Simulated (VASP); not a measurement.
Input of a VASP 6.6.1 run:

Contents of INCAR:

```
PREC = Accurate ; ENCUT = 520
EDIFF = 1E-7 ; ISMEAR = 1
SIGMA = 0.1 ; LREAL = F
LASPH = T ; NELM = 120
ALGO = Normal ; ISIF = 2
LWAVE = F ; LCHARG = F
LDIPOL = T ; IDIPOL = 3
DIPOL = 0.5 0.5 0.534 ; GGA = PE
IVDW = 13 ; IBRION = 2
NSW = 80 ; EDIFFG = -0.08
GGA_COMPAT = F ; NELMIN = 4
NELMDL = -8
```

KPOINTS

```
regular mesh
0
Gamma
  8 8 1
```

File POSCAR:

```
Zr3SiC
1.0
    3.1177677391      0.0000000000      0.0000000000
   -1.5588838695      2.7000660675      0.0000000000
    0.0000000000      0.0000000000     22.0489431655
Zr Si C
3 1 1
Selective dynamics
Direct
    0.3333330000      0.6666670000      0.3174755337  F F F
    0.6666670000      0.3333330000      0.4342372109  T T T
    0.3333330000      0.6666670000      0.5509988880  T T T
    1.0000000000      0.0000000000      0.6825244663  T T T
    0.3333330000      0.6666670000      0.6825244663  T T T
```

Potentials or basis: VASP PAW PBE potentials, release 64 (Zr_sv, Si, C).

The run is started by

```bash
$ cat potpaw_PBE.64/Zr_sv/POTCAR potpaw_PBE.64/Si/POTCAR potpaw_PBE.64/C/POTCAR > POTCAR
$ mpirun -np 1 vasp_std > vasp.out
```

Question: Predict the band gap on the k mesh.

Answer: Zero (bands 22 and 23 overlap by 0.87 eV).

Question: What does it give for the dispersion energy per atom?

Answer: -0.196 eV.

Question: Predict the energy gained by relaxing.

Answer: 110.3 meV/atom.

Final structure:
```cif
data_structure
_symmetry_space_group_name_H-M 'P 1'
_symmetry_Int_Tables_number 1
_cell_length_a 3.1178
_cell_length_b 3.1178
_cell_length_c 22.0489
_cell_angle_alpha 90.000
_cell_angle_beta 90.000
_cell_angle_gamma 120.000
_cell_volume 185.61
loop_
_atom_site_label
_atom_site_type_symbol
_atom_site_fract_x
_atom_site_fract_y
_atom_site_fract_z
_atom_site_occupancy
Zr1 Zr 0.33333 0.66667 0.31748 1
Zr2 Zr 0.66667 0.33333 0.43240 1
Zr3 Zr 0.33333 0.66667 0.56003 1
Si1 Si 0.00000 0.00000 0.66425 1
C1 C 0.33333 0.66667 0.67070 1
```

Time and hardware: the PBE+D4 relaxation behind this (5 atoms in its input) took 30 min of wall time on one MPI rank of AMD EPYC 7R13. The host was shared, so the time is rough.
